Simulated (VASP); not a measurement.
Wanted: the native input for a VASP 6.6.1 run.

| Property | Result |
| --- | --- |
| Task | relaxation of cell and atoms |
| Functional | PBE |
| Potentials or basis | VASP PAW PBE potentials, release 64 (Ba_sv, B) |
| Cutoff | 500 eV |
| k mesh | 6 × 6 × 6 |
| Occupations | gaussian, width 0.1 eV |
| Spin | no spin polarisation |
| Dipole correction | no |
| Further INCAR settings | ALGO = Normal; EDIFF = 1e-07; IBRION = 2; EDIFFG = -0.04; NSW = 90; ISIF = 3 |

The structure of BaB lies in POSCAR:

```
BaB
1.0
    3.4544108300      0.0000000000      0.0000000000
    0.0000000000      2.3660680300      2.3838589300
    0.0000000000     -2.3660680300      2.3838589300
Ba B
1 1
Direct
    0.0000000000      0.9103240500      0.9103240500
    0.5000000000      0.5896759500      0.5896759500
```

One way to write it, as run:

INCAR

```
SYSTEM = BaB
ALGO = Normal ; EDIFF = 1E-7
EDIFFG = -0.04 ; ENCUT = 500
GGA = PE ; GGA_COMPAT = .FALSE.
IBRION = 2 ; ISIF = 3
ISMEAR = 0 ; LASPH = .TRUE.
LCHARG = .FALSE. ; LREAL = .FALSE.
LWAVE = .FALSE. ; NELM = 120
NELMIN = 4 ; NSW = 90
PREC = Accurate ; SIGMA = 0.1
```

KPOINTS

```
k-points
0
G
  6 6 6
  0 0 0
```

Potentials or basis: VASP PAW PBE potentials, release 64 (Ba_sv, B).

The run is started by

```sh
$ cat potpaw_PBE.64/Ba_sv/POTCAR potpaw_PBE.64/B/POTCAR > POTCAR
$ mpirun -np 1 vasp_std > vasp.out
```

Results of the run:

```
Relaxed volume                        : 25.27 Å³/atom
Relaxed cell                          : a = 3.692 Å, b = 3.700 Å, c = 3.700 Å, α = 90.07°, β = 90.00°, γ = 90.00°
Space group after relaxing (to 0.1 Å) : Pm-3m (No. 221)
Energy gained by relaxing             : 1123.7 meV/atom
Ionic steps                           : 18
Pressure after relaxing               : 0.1 GPa
Largest force after relaxing          : 0.027 eV/Å
Band gap on the k mesh                : zero (an odd number of electrons rules out a gap without spin polarisation)
```

Caveat: the volume moved by over 15 % at a fixed basis, so the end points are rough; spin-orbit coupling is left out, which moves the levels of the heavy elements; an odd number of electrons without spin polarisation forces a metal; a magnetic or distorted state may lie lower.

It took 2.1 min on 1 thread of Intel Xeon 8481C, on a shared host, peak memory 0.16 GiB.
